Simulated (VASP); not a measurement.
## Rh: single point with PBE

Rh:

```xyz
2
Lattice="1.8767 1.8767 0.0000 -1.8767 1.8767 0.0000 0.0000 0.0000 3.8994" Properties=species:S:1:pos:R:3 pbc="T T T"
Rh    0.0000    0.0000    0.0000
Rh    0.0000    1.8767    1.9497
```

This cell differs from its parent crystal: biaxial strain in the a-b plane: -2.0 %, then relaxed in part.

```yaml
Program: VASP 6.6.1
Task: single point
Functional: PBE
Potentials_or_basis: VASP PAW PBE potentials, release 64 (Rh_pv)
Cutoff: 520 eV
k_mesh: 20 × 20 × 14
Occupations: gaussian, width 0.1 eV
Spin: no spin polarisation
```

| Item | Value |
| --- | --- |
| Pressure | 6.4 GPa |
| Band gap on the k mesh | zero (bands 15 and 16 overlap by 2.57 eV) |

Stress tensor (GPa, compression positive):
```
9.60 0.00 0.00
0.00 9.60 0.00
0.00 0.00 0.08
```

Levels at points of the mesh, in eV from the Fermi level:
| k point | band 12 | band 13 | band 14 | band 15 | band 16 | band 17 | band 18 | band 19 |
| --- | --- | --- | --- | --- | --- | --- | --- | --- |
| (0.00, 0.00, 0.00) | -2.93 | -1.25 | -0.74 | 0.58 | 0.97 | 0.97 | 2.74 | 11.59 |
| (0.50, 0.00, 0.00) | -3.41 | -1.83 | -1.83 | -0.99 | -0.99 | 3.27 | 3.27 | 12.90 |
| (0.50, 0.50, 0.00) | 0.52 | 0.81 | 0.81 | 1.19 | 1.19 | 3.55 | 3.55 | 12.65 |
| (0.00, 0.00, 0.50) | -2.18 | -1.35 | -1.35 | -1.35 | -1.35 | -0.11 | -0.11 | 18.15 |
| (0.50, 0.00, 0.50) | -2.94 | 0.48 | 0.48 | 0.67 | 0.67 | 0.74 | 0.74 | 8.67 |
| (0.50, 0.50, 0.50) | -3.79 | -1.25 | -1.25 | 1.19 | 1.19 | 9.63 | 9.63 | 9.63 |

Run time: 5.4 min on 1 thread of Oxide Virtual Turin-like Processor, on a shared host, peak memory 0.3 GiB.

Caveat: the cell differs from its parent crystal (biaxial strain in the a-b plane: -2.0 %, then relaxed in part); the stress differs along the axes, from 0 to 10 GPa.
